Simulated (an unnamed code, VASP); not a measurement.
# One calculation of CdTe, two programs

```
Cd Te
1.0
     0.02069    3.32222    3.30153
     3.32222    0.02069    3.30153
     3.34290    3.34290    0.00000
Cd Te
1 1
Direct
  0.00114 0.00114 0.99886
  0.24886 0.24886 0.25114
```

Change from the starting cell: strained cell.

Alike in both runs: functional PBE; k mesh 8 × 8 × 8; occupations gaussian, width 0.02 eV; no spin polarisation.

The unnamed code relaxed the structure, and its values are those at the end. VASP's run is a single point on that final structure, the one shown.

|  | VASP | unnamed code |
| --- | --- | --- |
| version | VASP 6.6.1 | unnamed code |
| potentials or method | VASP PAW PBE potentials, release 64 (Cd, Te), cutoff 500 eV | scalar-relativistic, plane waves, PAW |
| valence electrons in the cell | 18 | 36 |

```tsv
	VASP	unnamed code	unnamed code less VASP
gap on the k mesh at the Fermi level (eV)	0.54	0.55	+0.001
least direct gap on the mesh (eV)	0.54	0.55	+0.001
pressure (GPa)	-0.1	-0.2	-0.10
```

VASP's potentials hold 18 valence electrons a cell and the unnamed code's 36, so a difference there can come from the potentials and not from the codes. The unnamed code's warnings: stress scf threshold loose.

Neither program's run includes spin-orbit coupling.

Run times:

- unnamed code: 19 s of wall time on 4 threads of an Intel Xeon Platinum 8259CL (Skylake/Cascade Lake), started by `dft run input.yaml --threads 4 --pin off --max-ram 10240MiB --backend cpu --events-out ev --progress --plain --runs-dir out`.

Each run was timed once on a shared host, so it is rough. The unnamed code's time covers its whole relaxation, of 4 steps. The unnamed code was a development build.
